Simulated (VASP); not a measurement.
Ga3As2P:

```
Ga P As
1.0
     1.95074   -3.51303   -0.00376
    -5.86781   -3.52203    0.12890
     0.16256    0.08321   -9.95857
Ga P As
6 2 4
Direct
  0.01335 0.00313 0.00520
  0.49324 0.49862 0.00538
  0.48909 0.83307 0.32894
  0.00437 0.32589 0.32684
  0.98930 0.66144 0.66143
  0.51401 0.16887 0.66854
  0.48480 0.83498 0.08483
  0.01224 0.32607 0.09046
  0.99582 0.66482 0.40459
  0.50965 0.17774 0.40988
  0.00970 0.00208 0.76214
  0.48446 0.50330 0.75178
```

```yaml
Program: VASP 6.6.1
Task: relaxation of cell and atoms
Functional: PBE
Potentials_or_basis: VASP PAW PBE potentials, release 64 (Ga_d, P, As)
Cutoff: 500 eV
k_mesh: 4 × 2 × 2
Occupations: gaussian, width 0.1 eV
Spin: no spin polarisation
```

At the start: pressure 0.3 GPa; volume 22.80 Å³/atom.

Question: Where does the relaxation end?

Answer: Over 16 steps the energy falls by 35.4 meV/atom and the volume is 22.73 Å³/atom (-0.3 %); space group P1 (No. 1, to 0.1 Å) before, P3m1 (No. 156, to 0.1 Å).

Step by step:
| step | energy change (eV) | largest force (eV/Å) | pressure (GPa) | volume (Å³) |
| --- | --- | --- | --- | --- |
| 1 | 0.0000 | 1.1816 | 0.30 | 273.61 |
| 2 | -0.3347 | 0.5776 | -0.48 | 275.17 |
| 3 | -0.3480 | 0.5269 | -0.57 | 275.51 |
| 4 | -0.4078 | 0.1933 | 0.08 | 272.46 |
| 5 | -0.4080 | 0.1906 | 0.12 | 272.25 |
| 6 | -0.4152 | 0.1064 | -0.01 | 272.78 |
| 7 | -0.4168 | 0.1104 | -0.10 | 273.17 |
| 8 | -0.4190 | 0.0641 | 0.02 | 272.66 |
| 9 | -0.4192 | 0.0761 | 0.07 | 272.48 |
| 10 | -0.4212 | 0.0587 | 0.04 | 272.61 |
| 11 | -0.4223 | 0.0676 | -0.01 | 272.79 |
| 12 | -0.4240 | 0.0524 | -0.02 | 272.84 |
| 13 | -0.4244 | 0.0461 | -0.02 | 272.88 |
| 14 | -0.4249 | 0.0393 | 0.03 | 272.65 |
| 15 | -0.4250 | 0.0304 | 0.02 | 272.71 |
| 16 | -0.4252 | 0.0160 | 0.00 | 272.78 |

Final structure:
```yaml
crystal:
  lattice:
    - [2.01407, -3.48885, -0.00011]
    - [-5.98278, -3.45460, -0.01753]
    - [-0.01877, -0.01303, -9.80143]
  atoms:
    - { symbol: Ga, position: [0.00035, 0.99978, 0.00650] }
    - { symbol: Ga, position: [0.50012, 0.49979, 0.00691] }
    - { symbol: Ga, position: [0.49912, 0.83321, 0.32666] }
    - { symbol: Ga, position: [0.00072, 0.33356, 0.32636] }
    - { symbol: Ga, position: [0.99847, 0.66655, 0.66690] }
    - { symbol: Ga, position: [0.50125, 0.16684, 0.66610] }
    - { symbol: P, position: [0.50020, 0.83316, 0.08337] }
    - { symbol: P, position: [0.00012, 0.33310, 0.08332] }
    - { symbol: As, position: [0.99909, 0.66673, 0.41394] }
    - { symbol: As, position: [0.50076, 0.16690, 0.41332] }
    - { symbol: As, position: [0.00112, 0.00044, 0.75308] }
    - { symbol: As, position: [0.49869, 0.49994, 0.75354] }
```

Caveat: the k points lie up to 0.45 Å⁻¹ apart in the final cell.

Time and hardware: the PBE cell relaxation behind this (12 atoms in its input) took 83 min of wall time on one MPI rank of Intel Xeon Platinum 8175M (Skylake/Cascade Lake). Launch command: `mpirun -np 1 vasp_std > vasp.out`. The host was shared with other jobs, which can slow a run.
